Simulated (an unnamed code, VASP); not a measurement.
One calculation of LiH, two programs

```
Li H
1.0
     2.69062    0.00000    0.00000
     0.00000    2.69062    0.00000
     0.00000    0.00000    4.35998
Li H
1 1
Direct
  0.00000 0.00000 0.00000
  0.50000 0.50000 0.00000
```

Alike in both runs: task single point; functional PBE; k mesh 14 × 14 × 8; occupations gaussian, width 0.02 eV; no spin polarisation.

|  | VASP | unnamed code |
| --- | --- | --- |
| version | VASP 6.6.1 | unnamed code |
| potentials or method | VASP PAW PBE potentials, release 64 (Li_sv, H) | scalar-relativistic, plane waves, PAW |
| plane-wave cutoff (eV) | 750 | 499 |
| valence electrons in the cell | 4 | 4 |

|  | VASP | unnamed code | unnamed code less VASP |
| --- | --- | --- | --- |
| gap on the k mesh at the Fermi level (eV) | 0.32 | 0.32 | -0.001 |
| pressure (GPa) | -0.1 | 0.0 | +0.07 |

How long it took:

|  | VASP | unnamed code |
| --- | --- | --- |
| wall time | not given | 25 s |
| run on | 1 core | 1 thread |
| processor | Intel Xeon Platinum 8375C (Ice Lake) | Intel Xeon 6975P-C (Granite Rapids) |
| launch command | `mpirun -np 1 vasp_std > vasp.out` | `dft run input.yaml --threads 1 --pin off --max-ram 2048MiB --backend cpu --events-out ev --progress --plain --runs-dir out` |

Each run was timed once on a host shared with other jobs, which can slow it. A run may also have computed things that aren't shown. The unnamed code was a development build.
